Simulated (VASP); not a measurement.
# Cs (C2/m) in VASP: single point with r2SCAN

Aim: the single point of Cs with r2SCAN.

All numbers are computed with VASP 6.6.1; they aren't measurements. Logs are shortened: lines on timing, memory, paths and dates and some standing lists are left out, and cuts for length are marked.

## Step 1: The cell of the first run

Symmetry: C2/m, No. 12, monoclinic system. The conventional cell has a = 5.134 Å, b = 7.531 Å, c = 4.597 Å, α = 90.00°, β = 123.69°, γ = 90.00°.

## Step 2: Single point, r2SCAN

File POSCAR:

```
Cs
1.0
    2.5635106162     -3.7656838722     -0.1333856905
    2.5635106162      3.7656838722     -0.1333856905
   -2.3814504609      0.0000000000      3.9538353017
Cs
1
Direct
    0.0000000000      0.0000000000      0.5000000000
```

File INCAR.step1:

```
ALGO = Normal
EDIFF = 1E-4
ENCUT = 520
GGA = PE
ISMEAR = -1
LASPH = T
LCHARG = F
LREAL = F
LWAVE = T
NBANDS = 10
NELM = 100
PREC = Accurate
SIGMA = 0.05
```

File INCAR.step2:

```
ALGO = Normal
EDIFF = 1E-6
ENCUT = 520
ISIF = 2
ISMEAR = -1
ISTART = 1
LASPH = T
LCHARG = F
LMIXTAU = T
LREAL = F
LWAVE = F
METAGGA = R2SCAN
NBANDS = 10
NELM = 100
PREC = Accurate
SIGMA = 0.05
```

File KPOINTS:

```
k-points
0
Gamma
  6 6 6
```

Potentials or basis: VASP PAW PBE potentials, release 64 (Cs_sv).

Run with:

```bash
$ cat potpaw_PBE.64/Cs_sv/POTCAR > POTCAR
$ cp INCAR.step1 INCAR
$ mpirun -np 1 vasp_std > vasp.out
$ cp INCAR.step2 INCAR
$ mpirun -np 1 vasp_std > vasp.out
```

OUTCAR:

```text
EDIFF = 1E-6
   ENCUT = 520
   ISIF = 2
   ISMEAR = -1
   ISTART = 1
   LASPH = T
   LREAL = F
   METAGGA = R2SCAN
   NELM = 100
   PREC = Accurate

 ion  position               nearest neighbor table
   1  0.000  0.000  0.500-

  Warning from LATTYP: Got some problem with cell dimensions!
  Tried to take original basis but could not verify dimensions!
  LATTYP: Found a base centered monoclinic cell.
 ALAT       =     5.1339569230
 B/A-ratio  =     1.4669713551
 C/A-ratio  =     0.8954147372
 COS(beta)  =    -0.5547666856

  Lattice vectors:

 A1 = (  -2.5635106162,   3.7656838722,   0.1333856905)
 A2 = (  -2.5635106162,  -3.7656838722,   0.1333856905)
 A3 = (   2.7455707715,   0.0000000000,   3.6870639207)

Analysis of symmetry for initial positions (statically):
=====================================================================
 Subroutine PRICEL returns:
 Original cell was already a primitive cell.

 Routine SETGRP: Setting up the symmetry group for a
 base centered monoclinic supercell.

 Subroutine GETGRP returns: Found  4 space group operations
 (whereof  4 operations were pure point group operations)
 out of a pool of  4 trial point group operations.

The static configuration has the point symmetry C_2h.

Analysis of symmetry for dynamics (positions and initial velocities):
=====================================================================
 Subroutine PRICEL returns:
 Original cell was already a primitive cell.

 Routine SETGRP: Setting up the symmetry group for a
 base centered monoclinic supercell.

 Subroutine GETGRP returns: Found  4 space group operations
 (whereof  4 operations were pure point group operations)
 out of a pool of  4 trial point group operations.

The dynamic configuration has the point symmetry C_2h.

 Subroutine INISYM returns: Found  4 space group operations
 (whereof  4 operations are pure point group operations),
 and found     1 'primitive' translations

----------------------------------------------------------------------------------------

                                     Primitive cell

  volume of cell :      73.9433

  direct lattice vectors                    reciprocal lattice vectors
[... 78 lines left out ...]
   ICHARG =      0    charge: 1-file 2-atom 10-const
   ISPIN  =      1    spin polarized calculation?
   LNONCOLLINEAR =      F non collinear calculations
   LSORBIT =      F    spin-orbit coupling
   LASPH  =      T    aspherical Exc in radial PAW
   ENCUT  =  520.0 eV  38.22 Ry    6.18 a.u.   8.47  8.47  8.58*2*pi/ulx,y,z
   NELM   =    100;   NELMIN=  2; NELMDL=  0     # of ELM steps
   EDIFF  = 0.1E-05   stopping-criterion for ELM
   LREAL  =      F    real-space projection
   EDIFFG = 0.1E-04   stopping-criterion for IOM
   NSW    =      0    number of steps for IOM
   IBRION =     -1    ionic relax: 0-MD 1-quasi-New 2-CG
   NFREE  =      0    steps in history (QN), initial steepest desc. (CG)
   ISIF   =      2    stress and relaxation
   ISYM   =      2    0-nonsym 1-usesym 2-fastsym
   POTIM  = 0.5000    time-step for ionic-motion
   TEBEG  =    0.0;   TEEND  =   0.0 temperature during run
   PSTRESS=    0.0 pullay stress
   NELECT =       9.0000    total number of electrons
   NUPDOWN=      -1.0000    fix difference up-down
   EMIN   =  10.00;   EMAX   =-10.00  energy-range for DOS
   EFERMI =   0.00;   METHOD = LEGACY
   ISMEAR =    -1;   SIGMA  =   0.05  broadening in eV -4-tet -1-fermi 0-gaus
   EFERMI_NEDOS =   21; number of points for ismear=-14 and -15
   IALGO  =     38    algorithm
   IMIX   =      4    mixing-type and parameters
     AMIX     =   0.40;   BMIX     =  1.00
     AMIX_MAG =   1.60;   BMIX_MAG =  1.00
  volume/ion in A,a.u.               =      73.94       498.99
  Fermi-wavevector in a.u.,A,eV,Ry     =   0.811315  1.533162  8.955784  0.658232
  Thomas-Fermi vector in A             =   1.920651
   LORBIT       =      0    0 simple, 1 ext, 2 COOP (PROOUT), +10 PAW based schemes
   METAGGA = R2SCAN    functional components
   LHFCALC =     F    Hartree Fock is set to
   AEXX    =    0.0000 exact exchange contribution
   IVDW    =     0    specifies the selected vdW correction
   LEPSILON=     F    determine dielectric tensor
   LRPA    =     F    only Hartree local field effects (RPA)
 non-spin polarized calculation
  energy-cutoff  :      520.00
  volume of cell :       73.94
 maximum number of plane-waves:      2012
 NGX is ok and might be reduce to    36

 number of electron       9.0000000 magnetization

 Free energy of the ion-electron system (eV)
  ---------------------------------------------------
  ext. energy  EPLUGINS =         0.00000000
  ---------------------------------------------------
  free energy    TOTEN  =       -24.78649879 eV

  energy without entropy =      -24.76769083  energy(sigma->0) =      -24.77709481

 E-fermi :   2.0384     XC(G=0):  -6.9158

 val. band max:        2.0380833663   @ k =   0.5000   0.1667   0.3333
 cond. band min:       2.0432723422   @ k =   0.3333   0.1667   0.5000
 fundamental gap:      0.0051889759
 Fermi energy:         2.0384288404

 k-point     1 :       0.0000    0.0000    0.0000
  band No.  band energies     occupation
      1     -22.7283      2.00000
      2      -8.9423      2.00000
      3      -8.9347      2.00000
      4      -8.9244      2.00000
      5      -0.1412      2.00000
      6       4.7401      0.00000
      7       4.9718      0.00000
      8       5.0776      0.00000
      9       5.9601      0.00000
     10       6.3762      0.00000
[... 287 lines left out ...]
 k-point    24 :      -0.1667    0.1667    0.1667
  band No.  band energies     occupation
      1     -22.7038      2.00000
      2      -9.1119      2.00000
      3      -9.0234      2.00000
      4      -9.0231      2.00000
      5       0.7777      2.00000
      6       4.2811      0.00000
      7       4.5589      0.00000
      8       4.7995      0.00000
      9       5.5084      0.00000
     10       6.8962      0.00000

 [... further k-points ...]
[... 5 lines left out ...]
  --------------------------------------------------------------------------------------
  -------------------------------------------------------------------------------------
  Total        0.9201948      0.9366124      0.9076665      0.0000000      0.0000000      0.0016078
  in kB       19.9384500     20.2941800     19.6669910      0.0000000      0.0000000      0.0348371
  external PRESSURE =      19.9665403 kB  Pullay stress =       0.0000000 kB

 VOLUME and BASIS-vectors are now :
 -----------------------------------------------------------------------------
  energy-cutoff  :      520.00
  volume of cell :       73.94
      direct lattice vectors                 reciprocal lattice vectors
     2.563510616 -3.765683872 -0.133385690     0.201355481 -0.132778007  0.121279231
     2.563510616  3.765683872 -0.133385690     0.201355481  0.132778007  0.121279231
    -2.381450461  0.000000000  3.953835302     0.013585766  0.000000000  0.261101879

 POSITION                                       TOTAL-FORCE (eV/Angst)
 -----------------------------------------------------------------------------------
     -1.19073      0.00000      1.97692         0.000000      0.000000      0.000000
 -----------------------------------------------------------------------------------
    total drift:                               -0.000000     -0.000000     -0.000000

  FREE ENERGIE OF THE ION-ELECTRON SYSTEM (eV)
  ---------------------------------------------------
  free  energy   TOTEN  =       -24.7864987892 eV

  energy  without entropy=      -24.7676908318  energy(sigma->0) =      -24.77709481
```

OUTCAR.step1:

```text
EDIFF = 1E-4
   ENCUT = 520
   GGA = PE
   ISMEAR = -1
   LASPH = T
   LREAL = F
[... 531 lines left out ...]

 POSITION                                       TOTAL-FORCE (eV/Angst)
 -----------------------------------------------------------------------------------
     -1.19073      0.00000      1.97692         0.000000      0.000000      0.000000
 -----------------------------------------------------------------------------------
    total drift:                               -0.000000     -0.000000      0.000000

  FREE ENERGIE OF THE ION-ELECTRON SYSTEM (eV)
  ---------------------------------------------------
  free  energy   TOTEN  =        -0.6618488486 eV

  energy  without entropy=       -0.6430782138  energy(sigma->0) =       -0.65246353
```

OSZICAR.step1:

```text
N       E                     dE             d eps       ncg     rms          rms(c)
DAV:   1     0.531234999540E+02    0.53123E+02   -0.33960E+03  1360   0.648E+02
DAV:   2     0.320215371572E+01   -0.49921E+02   -0.48887E+02  1628   0.119E+02
DAV:   3    -0.626886506800E+00   -0.38290E+01   -0.38239E+01  1590   0.397E+01
DAV:   4    -0.666400977051E+00   -0.39514E-01   -0.39506E-01  1744   0.466E+00
DAV:   5    -0.666545950257E+00   -0.14497E-03   -0.14497E-03  1726   0.254E-01    0.241E-01
DAV:   6    -0.662683068256E+00    0.38629E-02   -0.54163E-03  1544   0.349E-01    0.127E-01
DAV:   7    -0.661684829044E+00    0.99824E-03   -0.61443E-03  1486   0.383E-01    0.550E-02
DAV:   8    -0.661848239271E+00   -0.16341E-03   -0.17258E-04  1468   0.960E-02    0.503E-03
DAV:   9    -0.661848848565E+00   -0.60929E-06   -0.10326E-06   750   0.694E-03
   1 F= -.66184885E+00 E0= -.65246353E+00  d E =-.187706E-01
```

Wall time 3.7 min (1 thread of AMD EPYC 7R13 (Zen 3), shared host); peak memory 0.2 GiB.

What came out:

```
Free energy            : -24.7865 eV
Pressure               : 2.0 GPa
Band gap on the k mesh : zero (an odd number of electrons rules out a gap without spin polarisation)
```

Caveat: the PAW data sets were made with another functional, which shifts forces and pressure a little; spin-orbit coupling is left out, which moves the levels of the heavy elements.
